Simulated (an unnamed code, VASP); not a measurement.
## TlCl in VASP and in the unnamed code

The input INCAR:

```
SYSTEM = TlCl
ALGO = Normal ; EDIFF = 1E-6
ENCUT = 500 ; GGA = PE
GGA_COMPAT = .False. ; ISIF = 2
ISMEAR = -1 ; LASPH = .True.
LCHARG = .False. ; LREAL = .False.
LWAVE = .False. ; NBANDS = 17
NELM = 120 ; PREC = Accurate
SIGMA = 0.05
```

File KPOINTS:

```
k-points
0
Gamma
  6 6 6
  0 0 0
```

Contents of POSCAR:

```
TlCl
1.0
    3.8340000000      0.0000000000      0.0000000000
    0.0000000000      3.8340000000      0.0000000000
    0.0000000000      0.0000000000      3.8915100000
Tl Cl
1 1
Direct
    0.0000000000      0.0000000000      0.0000000000
    0.5000000000      0.5000000000      0.5000000000
```

Input for the unnamed code:

```yaml
crystal:
  lattice:
    - [3.834, 0.0, 0.0]
    - [0.0, 3.834, 0.0]
    - [0.0, 0.0, 3.89151]
  atoms:
    - { symbol: Tl, position: [0.0, 0.0, 0.0] }
    - { symbol: Cl, position: [0.5, 0.5, 0.5] }
basis:
  ecutwfc: 510.0
kpoints:
  mp_grid:
    grid: [6, 6, 6]
hamiltonian:
  pseudopotentials:
    kind: paw
scf:
  occupations:
    method: fermi_dirac
    width: 0.05
output:
  stress: true
```

Alike in both runs: task single point; functional PBE; k mesh 6 × 6 × 6; occupations fermi-dirac, width 0.05 eV; no spin polarisation.

|  | VASP | unnamed code |
| --- | --- | --- |
| version | VASP 6.6.1 | unnamed code |
| potentials or method | VASP PAW PBE potentials, release 64 (Tl_d, Cl), cutoff 500 eV | plane waves, PAW |
| valence electrons in the cell | 20 | 20 |

VASP gave:

- pressure (GPa): 0.8
- traceless stress, the component that is largest in VASP (GPa): -0.27

Q: Estimate the unnamed code's values.

A: Pressure (GPa): 0.9; traceless stress, the component that is largest in VASP (GPa): -0.27.

The functional is the same, so the differences come from potentials, cutoffs and numerics.

Neither program's run includes spin-orbit coupling.
